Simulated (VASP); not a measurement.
A run of VASP 6.6.1 is set up as follows.

INCAR

```
SYSTEM = SnO
PREC = Accurate
ENCUT = 600
EDIFF = 1E-6
ISMEAR = 0
SIGMA = 0.01
LREAL = .FALSE.
LASPH = .TRUE.
NELM = 120
ALGO = Normal
ISIF = 2
LWAVE = .FALSE.
LCHARG = .FALSE.
GGA = CA
NBANDS = 28
GGA_COMPAT = .FALSE.
```

The input KPOINTS:

```
regular mesh
0
G
  4 2 3
  0 0 0
```

The input POSCAR:

```
SnO
1.0
    3.3605823730      0.0000000000      0.0000000000
    0.0000000000      5.6835411156      0.0000000000
    0.0000000000      0.0000000000      4.2289949214
Sn O
2 2
Direct
    0.9957000000      0.2248000000      0.5114100000
    0.5011400000      0.7638400000      0.0192900000
    0.0017100000      0.8917900000      0.7379200000
    0.4943800000      0.1090100000      0.2463000000
```

Potentials or basis: VASP PAW LDA potentials, release 64 (Sn_d, O).

The run is started by

```console
$ cat potpaw_LDA.64/Sn_d/POTCAR potpaw_LDA.64/O/POTCAR > POTCAR
$ mpirun -np 1 vasp_std > vasp.out
```

(1) What does it give for the band gap on the k mesh?

(2) Estimate the pressure.

Results:

(1) 1.62 eV (least direct gap 2.39 eV).

(2) -5.0 GPa.

Caveat: the k points lie up to 0.55 Å⁻¹ apart; spin-orbit coupling is left out, which moves the levels of the heavy elements.

Time and hardware: the LDA single point behind this (4 atoms in its input) needed 38 s of wall time on one MPI rank of AMD EPYC (Zen 3). The host was shared with other jobs, which can slow a run.
